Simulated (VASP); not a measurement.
# SrAlO (P1) in VASP: single point with PBE

Aim: the single point of SrAlO with PBE.

All numbers are computed with VASP 6.6.1; they aren't measurements. Logs are shortened: lines on timing, memory, paths and dates and some standing lists are left out, and cuts for length are marked.

## (1) The cell of the first run

The typed cell holds 12 atoms: a = 4.386 Å, b = 7.048 Å, c = 9.189 Å, α = 90.11°, β = 90.24°, γ = 90.06°.

## (2) Single point, PBE

The input, INCAR:

```
ALGO = Normal
EDIFF = 1E-6
ENCUT = 520
GGA = PE
ISIF = 2
ISMEAR = 0
LASPH = T
LCHARG = T
LELF = T
LREAL = F
LVHAR = T
LWAVE = F
NBANDS = 50
NELM = 100
PREC = Accurate
SIGMA = 0.2
```

The input, KPOINTS:

```
k-points
0
Gamma
  6 4 4
```

The input, POSCAR:

```
SrAlO
1.0
   -0.0099952259      4.3860495098     -0.0029403917
   -0.0070314123     -0.0032248924      7.0476736096
    9.1893442776     -0.0170072493     -0.0092645010
Sr Al O
4 4 4
Direct
    0.7491564112      0.6129185875      0.3607377929
    0.2507471788      0.1128819181      0.1394746130
    0.7490894834      0.8870573253      0.8604405439
    0.2509788352      0.3869853559      0.6393951318
    0.7497543532      0.0936996445      0.4653409558
    0.2503706812      0.5937822576      0.0342777798
    0.7497986819      0.4061352018      0.9656438089
    0.2501372547      0.9065323257      0.5345112364
    0.7500204776      0.3371285916      0.5169881208
    0.2499719705      0.8369335584      0.9826033161
    0.7499118020      0.1629815958      0.0173297947
    0.2500628704      0.6629636376      0.4832569060
```

Potentials or basis: VASP PAW PBE potentials, release 64 (Sr_sv, Al, O).

The run is started by

```
$ cat potpaw_PBE.64/Sr_sv/POTCAR potpaw_PBE.64/Al/POTCAR potpaw_PBE.64/O/POTCAR > POTCAR
$ mpirun -np 1 vasp_std > vasp.out
```

OUTCAR:

```text
EDIFF = 1E-6
   ENCUT = 520
   GGA = PE
   ISIF = 2
   ISMEAR = 0
   LASPH = T
   LREAL = F
   NELM = 100
   PREC = Accurate

 ion  position               nearest neighbor table
   1  0.749  0.613  0.361-   9 2.42  12 2.49  12 2.49   8 3.41   8 3.41   5 3.52   6 3.71   6 3.73
                             4 3.73   4 3.73   5 3.79   7 3.91   2 4.61   2 4.62   2 4.63   2 4.63
   2  0.251  0.113  0.139-  10 2.42  11 2.49  11 2.49   7 3.41   7 3.41   6 3.53   5 3.70   5 3.72
                             3 3.73   3 3.73   6 3.78   8 3.91   1 4.61   1 4.62   1 4.63   1 4.63
   3  0.749  0.887  0.860-  11 2.42  10 2.49  10 2.49   6 3.41   6 3.41   7 3.53   8 3.70   8 3.72
                             2 3.73   2 3.73   7 3.78   5 3.91   4 4.61   4 4.62   4 4.63   4 4.63
   4  0.251  0.387  0.639-  12 2.42   9 2.49   9 2.49   5 3.41   5 3.41   8 3.52   7 3.71   7 3.73
                             1 3.73   1 3.73   8 3.79   6 3.91   3 4.61   3 4.62   3 4.63   3 4.63
   5  0.750  0.094  0.465-   9 1.78   8 2.64   8 2.64   4 3.41   4 3.41   1 3.52   2 3.70   2 3.72
                             1 3.79   3 3.91
   6  0.250  0.594  0.034-  10 1.78   7 2.64   7 2.64   3 3.41   3 3.41   2 3.53   1 3.71   1 3.73
                             2 3.78   4 3.91
   7  0.750  0.406  0.966-  11 1.78   6 2.64   6 2.64   2 3.41   2 3.41   3 3.53   4 3.71   4 3.73
                             3 3.78   1 3.91
   8  0.250  0.907  0.535-  12 1.78   5 2.64   5 2.64   1 3.41   1 3.41   4 3.52   3 3.70   3 3.72
                             4 3.79   2 3.91
   9  0.750  0.337  0.517-   5 1.78   1 2.42   4 2.49   4 2.49
  10  0.250  0.837  0.983-   6 1.78   2 2.42   3 2.49   3 2.49
  11  0.750  0.163  0.017-   7 1.78   3 2.42   2 2.49   2 2.49
  12  0.250  0.663  0.483-   8 1.78   4 2.42   1 2.49   1 2.49

  LATTYP: Found a triclinic cell.
 ALAT       =     4.3860618843
 B/A-ratio  =     1.8935512744
 C/A-ratio  =     2.0951288259
 COS(alpha) =     0.0004790966
 COS(beta)  =     0.0041289285
 COS(gamma) =     0.5290634746

  Lattice vectors:

 A1 = (  -0.0099952259,   4.3860495098,  -0.0029403917)
 A2 = (  -0.0029638136,   4.3892744022,  -7.0506140013)
 A3 = (  -9.1893442776,   0.0170072493,   0.0092645010)

Analysis of symmetry for initial positions (statically):
=====================================================================
 Subroutine PRICEL returns:
 Original cell was already a primitive cell.

 Routine SETGRP: Setting up the symmetry group for a
 triclinic supercell.

 Subroutine GETGRP returns: Found  1 space group operations
 (whereof  1 operations were pure point group operations)
[... 149 lines left out ...]
   EMIN   =  10.00;   EMAX   =-10.00  energy-range for DOS
   EFERMI =   0.00;   METHOD = LEGACY
   ISMEAR =     0;   SIGMA  =   0.20  broadening in eV -4-tet -1-fermi 0-gaus
   EFERMI_NEDOS =   21; number of points for ismear=-14 and -15
   IALGO  =     38    algorithm
   IMIX   =      4    mixing-type and parameters
     AMIX     =   0.40;   BMIX     =  1.00
     AMIX_MAG =   1.60;   BMIX_MAG =  1.00
  volume/ion in A,a.u.               =      23.67       159.74
  Fermi-wavevector in a.u.,A,eV,Ry     =   1.054902  1.993476 15.140818  1.112819
  Thomas-Fermi vector in A             =   2.190080
   LORBIT       =      0    0 simple, 1 ext, 2 COOP (PROOUT), +10 PAW based schemes
   GGA     = PE    functional components
   LHFCALC =     F    Hartree Fock is set to
   AEXX    =    0.0000 exact exchange contribution
   IVDW    =     0    specifies the selected vdW correction
   LEPSILON=     F    determine dielectric tensor
   LRPA    =     F    only Hartree local field effects (RPA)
 non-spin polarized calculation
 Gauss-broadening in eV      SIGMA  =   0.20
  energy-cutoff  :      520.00
  volume of cell :      284.05
 maximum number of plane-waves:      7683
 NGX is ok and might be reduce to    36
   NGX = 17   NGY = 27   NGZ = 35

 number of electron      75.9999982 magnetization

 Free energy of the ion-electron system (eV)
  ---------------------------------------------------
  ext. energy  EPLUGINS =         0.00000000
  ---------------------------------------------------
  free energy    TOTEN  =       -61.89381734 eV

  energy without entropy =      -61.83449830  energy(sigma->0) =      -61.86415782

 E-fermi :   3.3617     XC(G=0):  -8.5273

 val. band max:        3.3532745353   @ k =   0.0000   0.5000   0.2500
 cond. band min:       3.3666234706   @ k =   0.5000   0.2500  -0.0000
 fundamental gap:      0.0133489353
 Fermi energy:         3.3616771178

 k-point     1 :       0.0000    0.0000    0.0000
  band No.  band energies     occupation
      1     -32.0815      2.00000
      2     -32.0766      2.00000
      3     -32.0439      2.00000
      4     -32.0401      2.00000
      5     -15.9718      2.00000
      6     -15.9393      2.00000
[... 1261 lines left out ...]
     49       7.1690      0.00000
     50       7.1800      0.00000

 [... further k-points ...]

------------------------ aborting loop because EDIFF is reached ----------------------------------------

  FORCE on cell =-STRESS in cart. coord.  units (eV):
  Direction    XX          YY          ZZ          XY          YZ          ZX
  --------------------------------------------------------------------------------------
  -------------------------------------------------------------------------------------
  Total        0.4103798      0.4288180      0.5959559      0.1115575      0.0844894      0.0324907
  in kB        2.3147022      2.4187010      3.3614239      0.6292278      0.4765533      0.1832601
  external PRESSURE =       2.6982757 kB  Pullay stress =       0.0000000 kB

 VOLUME and BASIS-vectors are now :
 -----------------------------------------------------------------------------
  energy-cutoff  :      520.00
  volume of cell :      284.05
      direct lattice vectors                 reciprocal lattice vectors
    -0.009995226  4.386049510 -0.002940392     0.000422072  0.227996634  0.000104748
    -0.007031412 -0.003224892  7.047673610     0.000143228  0.000095450  0.141890980
     9.189344278 -0.017007249 -0.009264501     0.108822261  0.000248064  0.000108685

 POSITION                                       TOTAL-FORCE (eV/Angst)
 -----------------------------------------------------------------------------------
      3.30315      3.27773      4.31411        -0.052125     -0.000484      0.015695
      1.27838      1.09705      0.79353         0.053724      0.000657      0.016445
      7.89316      3.26805      6.24152        -0.053409      0.001111     -0.016096
      5.87039      1.08868      2.72068         0.052447     -0.001028     -0.012848
      4.26803      3.28024      0.65385        -0.004341      0.001270     -0.028993
      0.30831      1.09564      4.18373         0.010553     -0.000950     -0.029143
      8.86328      3.27092      2.85116        -0.007606     -0.000571      0.028940
      4.90293      1.08510      6.38326         0.007120     -0.000269      0.025361
      4.74091      3.27975      2.36898        -0.001183      0.000053     -0.019174
      9.02110      1.07698      5.88860        -0.004060      0.000328     -0.017556
      0.15061      3.28833      1.14628         0.001511     -0.000486      0.017917
      4.43365      1.08643      4.66714        -0.002632      0.000371      0.019451
 -----------------------------------------------------------------------------------
    total drift:                               -0.000007     -0.000008      0.000004

  FREE ENERGIE OF THE ION-ELECTRON SYSTEM (eV)
  ---------------------------------------------------
  free  energy   TOTEN  =       -61.8938173378 eV

  energy  without entropy=      -61.8344982977  energy(sigma->0) =      -61.86415782
```

stdout:

```text
POSCAR found type information on POSCAR SrAlO
 POSCAR found :  3 types and      12 ions
 scaLAPACK will be used
 LDA part: xc-table for (Slater+PW92), standard interpolation
 POSCAR, INCAR and KPOINTS ok, starting setup
 FFT: planning ... GRIDC
 FFT: planning ... GRID_SOFT
 FFT: planning ... GRID
 WAVECAR not read
 entering main loop
```

Wall time 28 min (1 thread of Intel Xeon 8259CL, shared host); peak memory 0.75 GiB.

Results:

```yaml
Free_energy: -61.8938 eV
Pressure: 0.3 GPa
Largest_force: 0.056 eV/Å
Band_gap_on_the_k_mesh: zero (bands 38 and 39 overlap by 0.74 eV)
```

Forces on the atoms (eV/Å):
```
Sr  -0.052  0.000  0.016
Sr   0.054  0.001  0.016
Sr  -0.053  0.001 -0.016
Sr   0.052 -0.001 -0.013
Al  -0.004  0.001 -0.029
Al   0.011 -0.001 -0.029
Al  -0.008 -0.001  0.029
Al   0.007  0.000  0.025
O   -0.001  0.000 -0.019
O   -0.004  0.000 -0.018
O    0.002  0.000  0.018
O   -0.003  0.000  0.019
```

Levels at points of the mesh, in eV from the Fermi level:
```tsv
k point	band 34	band 35	band 36	band 37	band 38	band 39	band 40	band 41	band 42	band 43
(0.00, 0.00, 0.00)	-3.93	-1.36	-1.29	0.12	0.31	0.50	0.64	1.03	1.04	1.47
(0.50, 0.00, 0.00)	-3.01	-2.95	-2.95	-0.21	-0.21	0.14	0.14	1.78	1.79	1.91
(0.00, 0.50, 0.00)	-3.60	-1.49	-1.49	-0.41	-0.41	0.40	0.40	1.48	1.49	2.32
(0.50, 0.50, 0.00)	-3.23	-3.10	-3.10	-0.34	-0.34	-0.08	-0.08	1.04	1.05	1.81
(0.00, 0.00, 0.50)	-3.94	-1.43	-1.42	0.22	0.22	0.69	0.69	1.41	1.42	1.76
(0.50, 0.00, 0.50)	-2.98	-2.97	-2.97	-0.11	-0.11	-0.11	-0.11	1.85	1.86	1.86
(0.00, 0.50, 0.50)	-3.60	-1.83	-1.82	0.41	0.41	0.47	0.48	1.12	1.13	2.26
(0.50, 0.50, 0.50)	-3.16	-3.16	-3.16	-0.34	-0.34	-0.33	-0.33	1.78	1.78	1.79
```
